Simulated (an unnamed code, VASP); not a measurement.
## Pb: VASP beside the unnamed code

File INCAR:

```
SYSTEM = Pb
ALGO = Normal
EDIFF = 1E-8
ENCUT = 520
GGA = PE
ISIF = 2
ISMEAR = -1
LASPH = .True.
LCHARG = .False.
LEFG = .True.
LREAL = .False.
LWAVE = .False.
NBANDS = 21
NELM = 80
PREC = Accurate
SIGMA = 0.08
```

File KPOINTS:

```
k-points
0
Gamma
  14 14 8
  0 0 0
```

File POSCAR:

```
Pb
1.0
    3.4095646533      0.0000000000      0.0000000000
   -1.7047823266      2.9527696056      0.0000000000
    0.0000000000      0.0000000000      5.4768570775
Pb
2
Direct
    0.3333333333      0.6666666667      0.2500000000
    0.6666666667      0.3333333333      0.7500000000
```

Input for the unnamed code:

```yaml
crystal:
  lattice:
    - [3.4095646533, 0.0, 0.0]
    - [-1.7047823266, 2.9527696056, 0.0]
    - [0.0, 0.0, 5.4768570775]
  atoms:
    - { symbol: Pb, position: [0.3333333333, 0.6666666667, 0.25] }
    - { symbol: Pb, position: [0.6666666667, 0.3333333333, 0.75] }
kpoints:
  mp_grid: { grid: [14, 14, 8] }
scf:
  occupations: { method: fermi_dirac, width: 0.08 }
hamiltonian:
  xc: pbe
  pseudopotentials: { kind: paw }
output:
  forces: true
  stress: true
  eigenvalues: true
  efg: { contact_densities: true }
```

Change from the starting cell: volume scaled by 0.9405, PAW files.

Alike in both runs: task electric field gradients; functional PBE; k mesh 14 × 14 × 8; occupations fermi-dirac, width 0.08 eV; no spin polarisation.

```csv
,VASP,unnamed code
version,VASP 6.6.1,unnamed code
potentials or method,"VASP PAW PBE potentials, release 64 (Pb_d)","PAW with the unnamed code's default frozen-core files, scalar-relativistic"
plane-wave cutoff (eV),520,420
valence electrons in the cell,28,28
```

```csv
,VASP,unnamed code,unnamed code less VASP
pressure (GPa),8.1,8.1,+0.07
"traceless stress, the component that is largest in VASP (GPa)",1.70,1.71,+0.004
size of Vzz on the site where it differs most (V/Å²),59.8,62.2,+2.36
```

Neither program's run includes spin-orbit coupling.
